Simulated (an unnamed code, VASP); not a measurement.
# ScAl2P3: VASP beside the unnamed code

```
Sc Al P
1.0
     3.84157    0.00000    0.00000
     0.00000    3.84157    0.00000
     0.00000    0.00000    8.51377
Sc Al P
1 2 3
Direct
  0.00000 0.00000 0.90404
  0.00000 0.00000 0.18356
  0.50000 0.50000 0.64399
  0.00000 0.00000 0.68117
  0.00000 0.50000 0.02485
  0.50000 0.00000 0.02485
```

Alike in both runs: task single point; functional PBE; k mesh 4 × 4 × 2; occupations gaussian, width 0.1 eV; no spin polarisation.

|  | VASP | unnamed code |
| --- | --- | --- |
| version | VASP 6.6.1 | unnamed code |
| potentials or method | VASP PAW PBE potentials, release 64 (Sc_sv, Al, P) | scalar-relativistic, plane waves, PAW |
| plane-wave cutoff (eV) | 520 | 420 |
| valence electrons in the cell | 32 | 32 |

The unnamed code gave:

- gap on the k mesh at the Fermi level (eV): none
- rms of the force components (eV/Å): 3.734

**Question.** Which values does VASP return?

**Answer.** gap on the k mesh at the Fermi level (eV): none; rms of the force components (eV/Å): 3.756.

Atom by atom the forces differ by 0.024 eV/Å (rms over components). A gap of «none» marks a metal or a gap that the smearing closes.

The k mesh is coarse, so the values compare programs but aren't converged.

Run times:

- unnamed code: 6.4 s of wall time on 1 thread of an Intel Xeon at 2.5 GHz (Skylake/Cascade Lake), started by `dft run input.yaml --threads 1 --pin off --max-ram 2560MiB --backend cpu --events-out ev --progress --plain --runs-dir out`.

Each run was timed once on a shared host, so it is rough. A time includes anything else that the run computed. The unnamed code was a development build.
